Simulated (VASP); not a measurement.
Write the native input for VASP 6.6.1 that does the following.

| Item | Value |
| --- | --- |
| Task | single point |
| Functional | PBE |
| Potentials or basis | VASP PAW PBE potentials, release 64 (Ti_sv, O) |
| Cutoff | 520 eV |
| k mesh | 6 × 6 × 10 |
| Occupations | gaussian, width 0.02 eV |
| Spin | no spin polarisation |
| Hubbard terms | Ti d U = 4.0 eV |
| Dipole correction | no |
| Further INCAR settings | ALGO = Normal; EDIFF = 1e-06; NBANDS = 33 |

The structure of TiO2 lies in POSCAR:

```
TiO2
1.0
    4.4315342593      0.0000000000      0.0000000000
    0.0000000000      4.4315342593      0.0000000000
    0.0000000000      0.0000000000      3.0872777430
Ti O
2 4
Direct
    0.5000000000      0.5000000000      0.0000000000
    0.0000000000      0.0000000000      0.5000000000
    0.6948752038      0.6948752038      0.5000000000
    0.8051247962      0.1948752038      0.0000000000
    0.1948752038      0.8051247962      0.0000000000
    0.3051247962      0.3051247962      0.5000000000
```

This cell differs from its parent crystal: biaxial strain in the a-b plane: -4.5 %.

One way to write it, as run:

INCAR

```
  PREC = Accurate
  ENCUT = 520
  EDIFF = 1E-6
  ISMEAR = 0
  SIGMA = 0.02
  LREAL = False
  LASPH = True
  NELM = 150
  ALGO = Normal
  ISIF = 2
  LWAVE = False
  LCHARG = True
  LMAXMIX = 4
  LDAU = True
  LDAUTYPE = 2
  LDAUL = 2 -1
  LDAUU = 4 0
  LDAUJ = 0 0
  LDAUPRINT = 1
  GGA = PE
  LELF = True
  LVHAR = True
  NBANDS = 33
```

KPOINTS

```
Automatic mesh
0
Gamma
  6 6 10
```

Potentials or basis: VASP PAW PBE potentials, release 64 (Ti_sv, O).

Command:

```bash
$ cat potpaw_PBE.64/Ti_sv/POTCAR potpaw_PBE.64/O/POTCAR > POTCAR
$ mpirun -np 1 vasp_std > vasp.out
```

Results of the run:

```
Pressure               : 18.9 GPa
Largest force          : 0.015 eV/Å
Band gap on the k mesh : 2.46 eV, direct
```

Caveat: the cell differs from its parent crystal (biaxial strain in the a-b plane: -4.5 %).

Wall time 71 s on 1 thread of Intel Xeon 6975P-C, on a shared host, peak memory 0.23 GiB.
